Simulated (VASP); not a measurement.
Pt: single point with r2SCAN

The system is Pt.

```
Pt
1.0
     0.00000    2.69511    2.69511
     2.69511    0.00000    2.69511
     2.69511    2.69511    0.00000
Pt
2
Direct
  0.87500 0.87500 0.87500
  0.12500 0.12500 0.12500
```

This isn't the form of Pt at room conditions, which is fcc.

- Program: VASP 6.6.1
- Task: single point
- Functional: r2SCAN
- Potentials or basis: VASP PAW PBE potentials, release 64 (Pt)
- Cutoff: 550 eV
- k mesh: 10 × 10 × 10
- Occupations: fermi-dirac, width 0.05 eV
- Spin: no spin polarisation

```
Pressure               : 36.8 GPa
Band gap on the k mesh : zero (bands 10 and 11 overlap by 0.79 eV)
```

Levels at points of the mesh, in eV from the Fermi level:
```
           k point  band 6  band 7  band 8  band 9  band 10  band 11  band 12  band 13  band 14  band 15
(0.00, 0.00, 0.00)   -5.89   -2.63   -2.63   -2.63    -0.06    -0.06    11.78    11.94    13.43    13.43
(0.50, 0.00, 0.00)   -5.89   -2.24   -1.93   -1.93    -0.57    -0.57     0.93     9.40     9.40    10.38
(0.50, 0.50, 0.00)   -4.45   -3.55   -3.55   -0.22    -0.22     1.55     1.55     3.99     3.99    10.83
```

Wall time 3.9 min on 1 thread of Intel Xeon 8259CL, with other jobs on the host, peak memory 0.19 GiB.

Caveat: the cell stands under pressure; the PAW data sets were made with another functional, which shifts forces and pressure a little; spin-orbit coupling is left out, which moves the levels of the heavy elements.
